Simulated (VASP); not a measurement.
Here is a VASP 6.6.1 calculation.

Contents of INCAR:

```
SYSTEM = Nb2NF
ALGO = Normal
DIPOL = 0.5 0.5 0.328
EDIFF = 1E-6
ENCUT = 520
GGA = PE
GGA_COMPAT = .False.
IDIPOL = 3
ISIF = 2
ISMEAR = 0
ISPIN = 2
IVDW = 12
LASPH = .True.
LCHARG = .False.
LDIPOL = .True.
LMAXMIX = 4
LORBIT = 11
LREAL = .False.
LWAVE = .False.
MAGMOM = 0 0 0 1
NBANDS = 31
NELM = 200
NELMDL = -8
PREC = Accurate
SIGMA = 0.1
```

File KPOINTS:

```
k-points
0
Gamma
  9 9 1
  0 0 0
```

POSCAR

```
Nb2NF
1.0
    3.1149508373      0.0000000000      0.0000000000
   -1.5574754186      2.6976265566      0.0000000000
    0.0000000000      0.0000000000     17.7644700856
Nb N F
2 1 1
Direct
    0.3333333333      0.6666666667      0.3526404140
    0.6666666667      0.3333333333      0.2251685517
    0.0000000000      0.0000000000      0.2889044828
    0.3333333333      1.0000000000      0.4472285345
```

Potentials or basis: VASP PAW PBE potentials, release 64 (Nb_sv, N, F).

Run with:

```console
$ cat potpaw_PBE.64/Nb_sv/POTCAR potpaw_PBE.64/N/POTCAR potpaw_PBE.64/F/POTCAR > POTCAR
$ mpirun -np 1 vasp_std > vasp.out
```

Question: Predict the band gap on the k mesh.

Answer: Zero (filled and empty bands overlap).

Question: What does it give for the largest force?

Answer: 0.571 eV/Å.

Question: What does it give for the net moment?

Answer: 0.00 μB per cell.

Question: Predict the dispersion energy per atom.

Answer: -0.271 eV.

Forces on the atoms (eV/Å):
```
Nb  -0.012 -0.029  0.275
Nb   0.323 -0.170 -0.439
N   -0.020 -0.232  0.139
F   -0.292  0.431  0.025
```

Timing: the PBE+D3(BJ) single point behind this (4 atoms in its input) needed 16 min of wall time on one MPI rank of Intel Xeon 8259CL. The host was shared, so the time is rough.
